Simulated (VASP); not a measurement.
Here is a VASP 6.6.1 calculation.

File POSCAR:

```
Ge
1.0
    1.4880530000     -2.5946895000      0.0000000000
    1.4880530000      2.5946895000      0.0000000000
    0.0000000000      0.0000000000      4.7275960000
Ge
2
Direct
    0.6665530000      0.3334470000      0.7500000000
    0.3334470000      0.6665530000      0.2500000000
```

The input INCAR.step1:

```
SYSTEM = Ge
  PREC = Accurate
  ENCUT = 550
  ISMEAR = 1
  SIGMA = 0.1
  LREAL = .False.
  LASPH = .True.
  NELM = 120
  GGA = PE
  ALGO = Normal
  EDIFF = 1E-5
  LWAVE = .True.
  LCHARG = .False.
  GGA_COMPAT = .False.
  IBRION = 2
  ISIF = 3
  EDIFFG = -0.005
  NELMIN = 4
  NSW = 100
```

INCAR.step2

```
SYSTEM = Ge
  PREC = Accurate
  ENCUT = 550
  EDIFF = 1E-7
  ISMEAR = 1
  SIGMA = 0.1
  LREAL = .False.
  LASPH = .True.
  NELM = 120
  ALGO = Normal
  ISIF = 3
  LWAVE = .False.
  LCHARG = .False.
  METAGGA = R2SCAN
  LMIXTAU = .True.
  IBRION = 2
  NSW = 80
  EDIFFG = -0.005
  PSTRESS = 50.0
  ISTART = 1
  GGA_COMPAT = .False.
  NELMIN = 4
```

The input KPOINTS:

```
regular mesh
0
Gamma
  13 13 7
  0 0 0
```

Potentials or basis: VASP PAW PBE potentials, release 64 (Ge_d).

Run with:

```console
$ cat potpaw_PBE.64/Ge_d/POTCAR > POTCAR
$ cp INCAR.step1 INCAR
$ mpirun -np 1 vasp_std > vasp.out
$ cp INCAR.step2 INCAR
$ mpirun -np 1 vasp_std > vasp.out
```

Task: Estimate the space group after relaxing (to 0.1 Å).

Result: P6_3/mmc (No. 194).

Task: Predict the relaxed volume.

Result: 17.58 Å³/atom.

Task: What does it give for the band gap on the k mesh?

Result: Zero (bands 14 and 15 overlap by 10.05 eV).

Task: Estimate the relaxed cell.

Result: a = 2.973 Å, b = 2.973 Å, c = 4.595 Å, α = 90.00°, β = 90.00°, γ = 120.02°.

Final structure:
```cif
data_structure
_symmetry_space_group_name_H-M 'P 1'
_symmetry_Int_Tables_number 1
_cell_length_a 2.9730
_cell_length_b 2.9730
_cell_length_c 4.5954
_cell_angle_alpha 90.000
_cell_angle_beta 90.000
_cell_angle_gamma 120.021
_cell_volume 35.17
loop_
_atom_site_label
_atom_site_type_symbol
_atom_site_fract_x
_atom_site_fract_y
_atom_site_fract_z
_atom_site_occupancy
Ge1 Ge 0.66594 0.33406 0.75000 1
Ge2 Ge 0.33406 0.66594 0.25000 1
```

Caveat: the cell is relaxed towards a set pressure, so the run minimises the enthalpy, not the energy; the PAW data sets were made with another functional, which shifts forces and pressure a little.

The r2SCAN cell relaxation behind this (2 atoms in its input) took 93 min of wall time on one MPI rank of AMD EPYC 9R45 (Zen 5). The host was shared with other jobs.
